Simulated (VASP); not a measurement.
Write the native input for VASP 6.6.1 that does the following.

```
Task                   : single point
Functional             : PBE
Potentials or basis    : VASP PAW PBE potentials, release 64 (Cd, Se)
Cutoff                 : 520 eV
k mesh                 : 10 × 10 × 10
Occupations            : gaussian, width 0.1 eV
Spin                   : no spin polarisation
Dipole correction      : no
Further INCAR settings : ALGO = Normal; EDIFF = 1e-06; NBANDS = 35
```

The structure of Cd4Se lies in POSCAR:

```
Cd4Se
1.0
   -2.1522379188      2.1522379188      7.1392250427
    2.1522379188     -2.1522379188      7.1392250427
    2.1522379188      2.1522379188     -7.1392250427
Cd Se
4 1
Direct
    0.8527917776      0.3527917776      0.5000000000
    0.3527917776      0.8527917776      0.5000000000
    0.1472082224      0.6472082224      0.5000000000
    0.6472082224      0.1472082224      0.5000000000
    0.0000000000      0.0000000000      0.0000000000
```

The cell was generated, and may not be a known phase.

One way to write it, as run:

INCAR

```
SYSTEM = Cd4Se
PREC = Accurate ; ENCUT = 520
EDIFF = 1E-6 ; ISMEAR = 0
SIGMA = 0.1 ; LREAL = .False.
LASPH = .True. ; NELM = 60
ALGO = Normal ; ISIF = 2
LWAVE = .False. ; LCHARG = .False.
GGA = PE ; NBANDS = 35
```

KPOINTS

```
Automatic mesh
0
Gamma
  10 10 10
  0 0 0
```

Potentials or basis: VASP PAW PBE potentials, release 64 (Cd, Se).

Run with:

```console
$ cat potpaw_PBE.64/Cd/POTCAR potpaw_PBE.64/Se/POTCAR > POTCAR
$ mpirun -np 1 vasp_std > vasp.out
```

It gave:

| Item | Value |
| --- | --- |
| Pressure | 0.2 GPa |
| Band gap on the k mesh | zero (bands 27 and 28 overlap by 2.56 eV) |

Wall time 14 min on 1 thread of Intel(R) Xeon(R) Platinum 8259CL CPU @ 2.50GHz (Skylake/Cascade Lake), with other jobs on the host, peak memory 0.74 GiB.
